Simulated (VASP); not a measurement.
Crystal: SrO.

```
CELL_PARAMETERS angstrom
3.64863 0.00000 0.00000
-1.82431 3.15980 0.00000
0.00000 0.00000 5.95812
ATOMIC_POSITIONS crystal
Sr 0.00000 0.00000 0.00000
Sr 0.00000 0.00000 0.50000
O 0.33333 0.66667 0.25000
O 0.66667 0.33333 0.75000
```

- Program: VASP 6.6.1
- Task: relaxation of cell and atoms
- Functional: r2SCAN
- Potentials or basis: VASP PAW PBE potentials, release 64 (Sr_sv, O)
- Cutoff: 600 eV
- k mesh: 6 × 6 × 6
- Occupations: gaussian, width 0.02 eV
- Spin: no spin polarisation

At the start: pressure 1.0 GPa; volume 17.17 Å³/atom.

Problem. Where does the relaxation end?

Solution. Over 5 steps the energy falls by 37.5 meV/atom and the volume is 17.29 Å³/atom (+0.7 %); space group P6_3/mmc (No. 194, to 0.1 Å) before and after.

The path:
| step | energy change (eV) | largest force (eV/Å) | pressure (GPa) | volume (Å³) |
| --- | --- | --- | --- | --- |
| 1 | 0.0000 | 0.0000 | 1.03 | 68.69 |
| 2 | -0.1490 | 0.0000 | -0.66 | 69.67 |
| 3 | -0.1490 | 0.0000 | -0.64 | 69.66 |
| 4 | -0.1500 | 0.0000 | 0.23 | 68.97 |
| 5 | -0.1501 | 0.0000 | 0.00 | 69.15 |

Final structure:
```xyz
4
Lattice="3.5691 0.0000 0.0000 -1.7846 3.0910 0.0000 0.0000 0.0000 6.2679" Properties=species:S:1:pos:R:3 pbc="T T T"
Sr   -1.7846    3.0910    0.0000
Sr   -1.7846    3.0910    3.1339
O     0.0000    2.0606    1.5670
O     1.7846    1.0303    4.7009
```

Caveat: the PAW data sets were made with another functional, which shifts forces and pressure a little.

The r2SCAN cell relaxation behind this (4 atoms in its input) took 11 min of wall time on one MPI rank of Intel Xeon 6975P-C (Granite Rapids). Command: `mpirun -np 1 vasp_std > vasp.out`. The host was shared, so the time is rough.
